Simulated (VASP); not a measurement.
# Al16H in VASP: further runs

The runs below take Al16H through single point, with PBE.

All numbers are computed with VASP 6.6.1; they aren't measurements. Logs are shortened: lines on timing, memory, paths and dates and some standing lists are left out, and cuts for length are marked.

## Step 1: The cell of the first run

The cell holds a slab with vacuum, 17 atoms: a = 8.100 Å, b = 5.728 Å, c = 16.296 Å, α = 90.00°, β = 90.00°, γ = 90.00°.

## Step 2: Single point, PBE

File INCAR:

```
ALGO     = Normal         # electronic algorithm
EDIFF    = 1E-6           # SCF threshold, eV
ENCUT    = 400            # plane-wave cutoff, eV
GGA      = PE             # functional
GGA_COMPAT= F            
ISIF     = 2              # what is computed and relaxed
ISMEAR   = -1             # smearing method
LASPH    = T              # aspherical terms in the spheres
LCHARG   = F              # write CHGCAR
LREAL    = F              # projectors in reciprocal space
LWAVE    = F              # write WAVECAR
NBANDS   = 38             # bands
NELM     = 120            # most SCF steps
NELMDL   = -8           
PREC     = Accurate       # precision mode
SIGMA    = 0.1            # smearing width, eV
```

File KPOINTS:

```
k-points
0
Gamma
  2 3 1
```

File POSCAR:

```
Al16H
1.0
    8.1000000000      0.0000000000      0.0000000000
    0.0000000000      5.7275650000      0.0000000000
    0.0000000000      0.0000000000     16.2956740000
Al H
16 1
Direct
    0.2500000000      0.2499999564      0.0613659797
    0.7500000000      0.2499999564      0.0613659797
    0.2500000000      0.7500000436      0.0613659797
    0.7500000000      0.7500000436      0.0613659797
   -0.0000680247      0.0009232545      0.1383923733
    0.4998316049     -0.0004212960      0.1394876947
   -0.0000643210      0.4990476756      0.1384434912
    0.4998264198      0.5004381443      0.1394822945
    0.2528292593      0.2500228282      0.2298022776
    0.7462204938      0.2500378433      0.2297531234
    0.2527338272      0.7500129636      0.2264029705
    0.7466301235      0.7499963772      0.2264581385
   -0.0004802469      0.0056049997      0.3040264551
    0.4995312346     -0.0028661395      0.3081293845
   -0.0004727160      0.4944134200      0.3041005852
    0.4995213580      0.5029081294      0.3081291391
   -0.0002030864      0.7501700985      0.3702918946
```

Potentials or basis: VASP PAW PBE potentials, release 64 (Al, H).

Started as:

```bash
> cat potpaw_PBE.64/Al/POTCAR potpaw_PBE.64/H/POTCAR > POTCAR
> mpirun -np 1 vasp_std > vasp.out
```

OUTCAR:

```text
EDIFF = 1E-6
   ENCUT = 400
   GGA = PE
   ISIF = 2
   ISMEAR = -1
   LASPH = T
   LREAL = F
   NELM = 120
   NELMDL = -8
   PREC = Accurate

 ion  position               nearest neighbor table
   1  0.250  0.250  0.061-   9 2.74   5 2.78   7 2.78   8 2.79   6 2.79   3 2.86   3 2.86
   2  0.750  0.250  0.061-  10 2.74   5 2.78   7 2.78   6 2.79   8 2.79   4 2.86   4 2.86
   3  0.250  0.750  0.061-  11 2.69   5 2.78   7 2.78   8 2.79   6 2.79   1 2.86   1 2.86
   4  0.750  0.750  0.061-  12 2.69   5 2.78   7 2.78   8 2.79   6 2.79   2 2.86   2 2.86
   5  1.000  0.001  0.138-  13 2.70   2 2.78   1 2.78   4 2.78   3 2.78   7 2.85   7 2.87  11 2.88
                            12 2.89   9 2.91  10 2.91
   6  0.500  1.000  0.139-  14 2.75   3 2.79   4 2.79   1 2.79   2 2.79  12 2.84  11 2.84   8 2.86
                            10 2.86   9 2.87   8 2.87
   7  1.000  0.499  0.138-  15 2.70   2 2.78   1 2.78   4 2.78   3 2.78   5 2.85   5 2.87  11 2.88
                            12 2.89   9 2.91  10 2.91
   8  0.500  0.500  0.139-  16 2.75   3 2.79   4 2.79   1 2.79   2 2.79  12 2.84  11 2.84   6 2.86
                            10 2.86   9 2.87   6 2.87
   9  0.253  0.250  0.230-   1 2.74  13 2.76  15 2.76  16 2.78  14 2.78  11 2.86  11 2.86   8 2.87
                             6 2.87   7 2.91   5 2.91
  10  0.746  0.250  0.230-   2 2.74  13 2.76  15 2.76  16 2.78  14 2.78  12 2.86   8 2.86   6 2.86
                            12 2.86   7 2.91   5 2.91
  11  0.253  0.750  0.226-   3 2.69  16 2.79  14 2.79  13 2.82  15 2.82   6 2.84   8 2.84   9 2.86
                             9 2.86   7 2.88   5 2.88
  12  0.747  0.750  0.226-   4 2.69  16 2.79  14 2.79  13 2.82  15 2.82   6 2.84   8 2.84  10 2.86
                            10 2.86   7 2.89   5 2.89
  13  1.000  0.006  0.304-  17 1.82   5 2.70   9 2.76  10 2.76  15 2.80  12 2.82  11 2.82  15 2.93

  14  0.500  0.997  0.308-   6 2.75   9 2.78  10 2.78  11 2.79  12 2.79  16 2.83  16 2.90
  15  1.000  0.494  0.304-  17 1.82   7 2.70   9 2.76  10 2.76  13 2.80  12 2.82  11 2.82  13 2.93

  16  0.500  0.503  0.308-   8 2.75   9 2.78  10 2.78  11 2.79  12 2.79  14 2.83  14 2.90
  17  1.000  0.750  0.370-  13 1.82  15 1.82

  LATTYP: Found a simple orthorhombic cell.
 ALAT       =     5.7275650000
 B/A-ratio  =     1.4142135445
 C/A-ratio  =     2.8451312207

  Lattice vectors:

 A1 = (   0.0000000000,  -5.7275650000,   0.0000000000)
 A2 = (   8.1000000000,   0.0000000000,   0.0000000000)
 A3 = (   0.0000000000,   0.0000000000,  16.2956740000)

Analysis of symmetry for initial positions (statically):
=====================================================================
 Subroutine PRICEL returns:
 Original cell was already a primitive cell.

 Routine SETGRP: Setting up the symmetry group for a
 simple orthorhombic supercell.

 Subroutine GETGRP returns: Found  1 space group operations
 (whereof  1 operations were pure point group operations)
 out of a pool of  8 trial point group operations.

The static configuration has the point symmetry C_1 .

Analysis of symmetry for dynamics (positions and initial velocities):
=====================================================================
 Subroutine PRICEL returns:
 Original cell was already a primitive cell.

 Routine SETGRP: Setting up the symmetry group for a
 simple orthorhombic supercell.

 Subroutine GETGRP returns: Found  1 space group operations
 (whereof  1 operations were pure point group operations)
 out of a pool of  8 trial point group operations.

The dynamic configuration has the point symmetry C_1 .

 Subroutine INISYM returns: Found  1 space group operations
 (whereof  1 operations are pure point group operations),
 and found     1 'primitive' translations

----------------------------------------------------------------------------------------

                                     Primitive cell

  volume of cell :     756.0097

  direct lattice vectors                    reciprocal lattice vectors
     8.100000000  0.000000000  0.000000000     0.123456790  0.000000000  0.000000000
     0.000000000  5.727565000  0.000000000     0.000000000  0.174594265  0.000000000
     0.000000000  0.000000000 16.295674000     0.000000000  0.000000000  0.061365980

  length of vectors
     8.100000000  5.727565000 16.295674000     0.123456790  0.174594265  0.061365980

  position of ions in fractional coordinates (direct lattice)
     0.250000000  0.249999956  0.061365980
     0.750000000  0.249999956  0.061365980
     0.250000000  0.750000044  0.061365980
     0.750000000  0.750000044  0.061365980
     0.999931975  0.000923255  0.138392373
     0.499831605  0.999578704  0.139487695
[... 9 lines left out ...]
     0.499521358  0.502908129  0.308129139
     0.999796914  0.750170098  0.370291895

  ion indices of the primitive-cell ions
   primitive index   ion index
                 1           1
                 2           2
                 3           3
                 4           4
                 5           5
                 6           6
[... 9 lines left out ...]
                16          16
                17          17

----------------------------------------------------------------------------------------

 KPOINTS: k-points

Automatic generation of k-mesh.
 Grid dimensions read from file:
 generate k-points for:    2    3    1

 Generating k-lattice:

  Cartesian coordinates                     Fractional coordinates (reciprocal lattice)
     0.061728395  0.000000000  0.000000000     0.500000000  0.000000000  0.000000000
     0.000000000  0.058198088  0.000000000     0.000000000  0.333333333  0.000000000
     0.000000000  0.000000000  0.061365980     0.000000000  0.000000000  1.000000000

  Length of vectors
     0.061728395  0.058198088  0.061365980

  Shift w.r.t. Gamma in fractional coordinates (k-lattice)
     0.000000000  0.000000000  0.000000000

 Subroutine IBZKPT returns following result:
 ===========================================

 Found      4 irreducible k-points:

 Following reciprocal coordinates:
            Coordinates               Weight
  0.000000  0.000000  0.000000      1.000000
  0.500000  0.000000  0.000000      1.000000
  0.000000  0.333333  0.000000      2.000000
  0.500000  0.333333  0.000000      2.000000
   k-points           NKPTS =      4   k-points in BZ     NKDIM =      4   number of bands    NBANDS=     38
   number of dos      NEDOS =    301   number of ions     NIONS =     17
   total plane-waves  NPLWV = 233280
   dimension x,y,z NGX =    54 NGY =   40 NGZ =  108
   dimension x,y,z NGXF=   108 NGYF=   80 NGZF=  216
   ions per type =              16   1
   NGX,Y,Z   is equivalent  to a cutoff of  11.08, 11.61, 11.02 a.u.
   NGXF,Y,Z  is equivalent  to a cutoff of  22.17, 23.22, 22.04 a.u.
 SYSTEM =  unknown system
   PREC   = accura    normal or accurate (medium, high low for compatibility)
   ISTART =      0    job   : 0-new  1-cont  2-samecut
   ICHARG =      2    charge: 1-file 2-atom 10-const
   ISPIN  =      1    spin polarized calculation?
   LNONCOLLINEAR =      F non collinear calculations
   LSORBIT =      F    spin-orbit coupling
   LASPH  =      T    aspherical Exc in radial PAW
   ENCUT  =  400.0 eV  29.40 Ry    5.42 a.u.  13.21  9.34 26.57*2*pi/ulx,y,z
   NELM   =    120;   NELMIN=  2; NELMDL= -8     # of ELM steps
   EDIFF  = 0.1E-05   stopping-criterion for ELM
   LREAL  =      F    real-space projection
   EDIFFG = 0.1E-04   stopping-criterion for IOM
   NSW    =      0    number of steps for IOM
   IBRION =     -1    ionic relax: 0-MD 1-quasi-New 2-CG
   NFREE  =      0    steps in history (QN), initial steepest desc. (CG)
   ISIF   =      2    stress and relaxation
   ISYM   =      2    0-nonsym 1-usesym 2-fastsym
   POTIM  = 0.5000    time-step for ionic-motion
   TEBEG  =    0.0;   TEEND  =   0.0 temperature during run
   PSTRESS=    0.0 pullay stress
   NELECT =      49.0000    total number of electrons
   NUPDOWN=      -1.0000    fix difference up-down
   EMIN   =  10.00;   EMAX   =-10.00  energy-range for DOS
   EFERMI =   0.00;   METHOD = LEGACY
   ISMEAR =    -1;   SIGMA  =   0.10  broadening in eV -4-tet -1-fermi 0-gaus
   EFERMI_NEDOS =   21; number of points for ismear=-14 and -15
   IALGO  =     38    algorithm
   IMIX   =      4    mixing-type and parameters
     AMIX     =   0.40;   BMIX     =  1.00
     AMIX_MAG =   1.60;   BMIX_MAG =  1.00
  volume/ion in A,a.u.               =      44.47       300.11
  Fermi-wavevector in a.u.,A,eV,Ry     =   0.657604  1.242691  5.883743  0.432443
  Thomas-Fermi vector in A             =   1.729164
   LORBIT       =      0    0 simple, 1 ext, 2 COOP (PROOUT), +10 PAW based schemes
   GGA     = PE    functional components
   LHFCALC =     F    Hartree Fock is set to
   AEXX    =    0.0000 exact exchange contribution
   IVDW    =     0    specifies the selected vdW correction
   LEPSILON=     F    determine dielectric tensor
   LRPA    =     F    only Hartree local field effects (RPA)
 non-spin polarized calculation
  energy-cutoff  :      400.00
  volume of cell :      756.01
 maximum number of plane-waves:     13770
 NGX is ok and might be reduce to    54

 number of electron      49.0000000 magnetization

 Free energy of the ion-electron system (eV)
  ---------------------------------------------------
  ext. energy  EPLUGINS =         0.00000000
  ---------------------------------------------------
  free energy    TOTEN  =       -57.78587946 eV

  energy without entropy =      -57.51895248  energy(sigma->0) =      -57.65241597

 E-fermi :   0.1279     XC(G=0):  -4.7610

 val. band max:        0.1248657078   @ k =   0.0000   0.3333   0.0000
 cond. band min:       0.1709382894   @ k =   0.0000   0.0000   0.0000
 fundamental gap:      0.0460725817
 Fermi energy:         0.1278780016

 k-point     1 :       0.0000    0.0000    0.0000
  band No.  band energies     occupation
      1     -10.1385      2.00000
      2      -8.1064      2.00000
      3      -7.9025      2.00000
      4      -7.7099      2.00000
      5      -6.1032      2.00000
      6      -5.7039      2.00000
[... 28 lines left out ...]
     35       2.1515      0.00000
     36       2.5121      0.00000

 k-point     2 :       0.5000    0.0000    0.0000
  band No.  band energies     occupation
      1      -9.6202      2.00000
      2      -9.5516      2.00000
      3      -7.5260      2.00000
      4      -7.0556      2.00000
      5      -5.5608      2.00000
      6      -5.1743      2.00000
[... 28 lines left out ...]
     35       1.9862      0.00000
     36       2.5825      0.00000

 k-point     3 :       0.0000    0.3333    0.0000
  band No.  band energies     occupation
      1      -9.6422      2.00000
      2      -8.1711      2.00000
      3      -7.6443      2.00000
      4      -7.4126      2.00000
      5      -7.2284      2.00000
      6      -6.2428      2.00000
[... 28 lines left out ...]
     35       2.2086      0.00000
     36       2.2568      0.00000

 k-point     4 :       0.5000    0.3333    0.0000
  band No.  band energies     occupation
      1      -9.1293      2.00000
      2      -9.0556      2.00000
      3      -7.6898      2.00000
      4      -7.5781      2.00000
      5      -7.0572      2.00000
      6      -6.5644      2.00000
[... 28 lines left out ...]
     35       2.5817      0.00000
     36       2.9874      0.00000
 [bands above 36 left out]

------------------------ aborting loop because EDIFF is reached ----------------------------------------

  FORCE on cell =-STRESS in cart. coord.  units (eV):
  Direction    XX          YY          ZZ          XY          YZ          ZX
  --------------------------------------------------------------------------------------
  -------------------------------------------------------------------------------------
  Total        5.9891661    -11.6771138     -0.1959715      0.0000480      0.0001080      0.0226924
  in kB       12.6925700    -24.7467813     -0.4153136      0.0001016      0.0002289      0.0480910
  external PRESSURE =      -4.1565083 kB  Pullay stress =       0.0000000 kB

 VOLUME and BASIS-vectors are now :
 -----------------------------------------------------------------------------
  energy-cutoff  :      400.00
  volume of cell :      756.01
      direct lattice vectors                 reciprocal lattice vectors
     8.100000000  0.000000000  0.000000000     0.123456790  0.000000000  0.000000000
     0.000000000  5.727565000  0.000000000     0.000000000  0.174594265  0.000000000
     0.000000000  0.000000000 16.295674000     0.000000000  0.000000000  0.061365980

 POSITION                                       TOTAL-FORCE (eV/Angst)
 -----------------------------------------------------------------------------------
      2.02500      1.43189      1.00000        -0.009634      0.000125      0.122655
      6.07500      1.43189      1.00000         0.005366      0.000258      0.123239
      2.02500      4.29567      1.00000         0.019497     -0.000222     -0.108732
      6.07500      4.29567      1.00000        -0.023896     -0.000357     -0.104649
      8.09945      0.00529      2.25520        -0.001249      0.012093     -0.006786
      4.04864      5.72515      2.27305         0.002553      0.010248     -0.001047
[... 9 lines left out ...]
      4.04612      2.88044      5.02117         0.001153     -0.001101     -0.007822
      8.09836      4.29665      6.03416        -0.000018     -0.000561     -0.003088
 -----------------------------------------------------------------------------------
    total drift:                                0.000000     -0.000013     -0.000119

  FREE ENERGIE OF THE ION-ELECTRON SYSTEM (eV)
  ---------------------------------------------------
  free  energy   TOTEN  =       -57.7858794571 eV

  energy  without entropy=      -57.5189524847  energy(sigma->0) =      -57.65241597
```

Wall time 3.1 min (1 thread of Intel Xeon 8481C, shared host); peak memory 0.52 GiB.

What came out:

| Quantity | Value |
| --- | --- |
| Free energy | -57.7859 eV |
| Largest force | 0.123 eV/Å |
| Band gap on the k mesh | zero (an odd number of electrons rules out a gap without spin polarisation) |

Forces in eV/Å, atoms in the order of the input:
```
Al  -0.010  0.000  0.123
Al   0.005  0.000  0.123
Al   0.019  0.000 -0.109
Al  -0.024  0.000 -0.105
Al  -0.001  0.012 -0.007
Al   0.003  0.010 -0.001
Al  -0.001 -0.012 -0.008
Al   0.003 -0.010 -0.001
Al   0.012  0.000  0.007
Al  -0.005  0.000  0.010
Al  -0.001  0.000  0.004
Al  -0.002  0.000  0.000
Al   0.000  0.017 -0.008
Al   0.001  0.001 -0.008
Al   0.000 -0.016 -0.011
Al   0.001 -0.001 -0.008
H    0.000 -0.001 -0.003
```

Levels at points of the mesh, in eV from the Fermi level:
```
           k point  band 21  band 22  band 23  band 24  band 25  band 26  band 27  band 28
(0.00, 0.00, 0.00)    -1.29    -0.72    -0.69    -0.62    -0.15     0.04     0.20     0.90
(0.50, 0.00, 0.00)    -0.94    -0.94    -0.92    -0.86     0.04     0.32     0.50     0.51
```

Caveat: the k points lie up to 0.39 Å⁻¹ apart, too coarse for converged energies and pressures of a metal; there is no dipole correction, which matters where the two faces differ.

## Step 3: Single point, PBE

File INCAR:

```
SYSTEM = Al16H
ALGO = Normal
EDIFF = 1E-6
ENCUT = 400
GGA = PE
GGA_COMPAT = .FALSE.
ISIF = 2
ISMEAR = -1
LASPH = .TRUE.
LCHARG = .FALSE.
LREAL = .FALSE.
LWAVE = .FALSE.
NBANDS = 38
NELM = 120
NELMDL = -8
PREC = Accurate
SIGMA = 0.1
```

File KPOINTS:

```
k-points
0
G
  2 3 1
  0 0 0
```

File POSCAR:

```
Al16H
1.0
    8.1000000000      0.0000000000      0.0000000000
    0.0000000000      5.7275650000      0.0000000000
    0.0000000000      0.0000000000     16.2956740000
Al H
16 1
Direct
    0.2500000000      0.2499999564      0.0613659797
    0.7500000000      0.2499999564      0.0613659797
    0.2500000000      0.7500000436      0.0613659797
    0.7500000000      0.7500000436      0.0613659797
   -0.0000300000      0.0001250095      0.1315992821
    0.4999239506     -0.0000450453      0.1385593502
   -0.0000669136      0.5000648618      0.1373925988
    0.4999255556      0.5000028808      0.1393802429
    0.2506304938      0.2506662081      0.2278610262
    0.7489124691      0.2506784297      0.2278666719
    0.2505516049      0.7492934607      0.2278447028
    0.7489919753      0.7492808899      0.2278504099
   -0.0002686420      0.0000745518      0.2958391902
    0.4997204938     -0.0000850274      0.3065825323
   -0.0002862963      0.4995988697      0.3070761602
    0.4997246914      0.5000440851      0.3068944555
   -0.0001653086      0.5023131121      0.4055256628
```

Potentials or basis: VASP PAW PBE potentials, release 64 (Al, H).

Started as:

```bash
> cat potpaw_PBE.64/Al/POTCAR potpaw_PBE.64/H/POTCAR > POTCAR
> mpirun -np 1 vasp_std > vasp.out
```

Wall time 4.8 min (1 thread of Intel Xeon 8481C, shared host); peak memory 0.52 GiB.

It converged, with:

* Free energy: -57.8584 eV
* Largest force: 0.202 eV/Å
* Band gap on the k mesh: zero (an odd number of electrons rules out a gap without spin polarisation)

Forces in eV/Å, atoms in the order of the input:
```
Al   0.087  0.181 -0.009
Al  -0.089  0.181 -0.009
Al   0.086 -0.180 -0.011
Al  -0.088 -0.180 -0.010
Al   0.000  0.000  0.004
Al   0.000  0.000 -0.006
Al   0.000  0.000 -0.006
Al   0.000  0.000  0.003
Al   0.005 -0.006  0.002
Al  -0.004 -0.006  0.002
Al   0.005  0.006  0.003
Al  -0.004  0.006  0.003
Al   0.001  0.001  0.007
Al   0.001  0.000  0.004
Al   0.001  0.000  0.007
Al   0.001  0.000  0.001
H    0.000 -0.004  0.014
```

Levels at points of the mesh, in eV from the Fermi level:
| k point | band 20 | band 21 | band 22 | band 23 | band 24 | band 25 | band 26 | band 27 | band 28 | band 29 |
| --- | --- | --- | --- | --- | --- | --- | --- | --- | --- | --- |
| (0.00, 0.00, 0.00) | -1.59 | -1.59 | -0.74 | -0.69 | -0.64 | -0.31 | 0.17 | 0.17 | 0.68 | 1.62 |
| (0.50, 0.00, 0.00) | -0.98 | -0.97 | -0.96 | -0.94 | -0.85 | -0.02 | 0.49 | 0.51 | 0.60 | 1.44 |

Caveat: the k points lie up to 0.39 Å⁻¹ apart, too coarse for converged energies and pressures of a metal; there is no dipole correction, which matters where the two faces differ.

The gap in the log of VASP goes by the Fermi energy; the results here count the filled bands.